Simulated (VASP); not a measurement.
Wanted: the native input for a VASP 6.6.1 run.

```
Task                   : single point
Functional             : LDA
Potentials or basis    : VASP PAW LDA potentials, release 64 (Zr_sv, S, H)
Cutoff                 : 400 eV
k mesh                 : 2 × 2 × 1
Occupations            : gaussian, width 0.05 eV
Spin                   : collinear spin, zero start
Starting moments       : [0.0, 0.0, 0.0, 0.0, 0.0, 0.0, 0.0, 0.0, 0.0, 0.0, 0.0, 0.0, 0.0] μB
Dipole correction      : no
Further INCAR settings : ALGO = Normal; EDIFF = 1e-06; NBANDS = 64; NELMDL = -8
```

The structure of Zr4HS8 lies in POSCAR:

```
Zr4HS8
1.0
    7.3600000000      0.0000000000      0.0000000000
   -3.6800000000      6.3739470000      0.0000000000
    0.0000000000      0.0000000000     15.9000000000
Zr S H
4 8 1
Direct
    0.0186961823      0.0064051364      0.1453203774
    0.0174537642      0.5197868762      0.1493282390
    0.5138440262      0.0141372371      0.1521145283
    0.5157863868      0.5176208713      0.1488369182
    0.3502303658      0.1836118185      0.2411834591
    0.1814476228      0.3481050282      0.0628920126
    0.3496038556      0.6802289068      0.2395049057
    0.1860688986      0.8471138841      0.0590973585
    0.8571255190      0.1870798424      0.2488755975
    0.6844568513      0.3441213113      0.0623044654
    0.8503121261      0.6832609371      0.2379600629
    0.6817887719      0.8482715655      0.0611005660
    0.0272149543      0.1331826261      0.2663244654
```

The input as run:

INCAR

```
  PREC = Accurate
  ENCUT = 400
  EDIFF = 1E-6
  ISMEAR = 0
  SIGMA = 0.05
  LREAL = F
  LASPH = T
  NELM = 200
  ALGO = Normal
  ISIF = 2
  LWAVE = F
  LCHARG = T
  ISPIN = 2
  MAGMOM = 0 0 0 0 0 0 0 0 0 0 0 0 0
  LORBIT = 11
  LMAXMIX = 4
  LELF = T
  LVHAR = T
  NBANDS = 64
  GGA_COMPAT = F
  NELMDL = -8
```

KPOINTS

```
Automatic mesh
0
Gamma
  2 2 1
```

Potentials or basis: VASP PAW LDA potentials, release 64 (Zr_sv, S, H).

Command:

```console
$ cat potpaw_LDA.64/Zr_sv/POTCAR potpaw_LDA.64/S/POTCAR potpaw_LDA.64/H/POTCAR > POTCAR
$ mpirun -np 1 vasp_std > vasp.out
```

It gave:

| Property | Result |
| --- | --- |
| Largest force | 0.651 eV/Å |
| Net moment | 0.00 μB per cell |
| Valence electrons inside the program's atomic spheres | Zr 9.74, 9.69, 9.68 (each value once); S 3.73, 3.76, 3.75, 3.72 (each value once); H 0.49 |

Caveat: the k points lie up to 0.49 Å⁻¹ apart; there is no dipole correction, which matters where the two faces differ; no moment was typed at the start, so none could form.

Wall time 13 min on 1 thread of Oxide Virtual Turin-like Processor, on a shared host, peak memory 0.54 GiB.
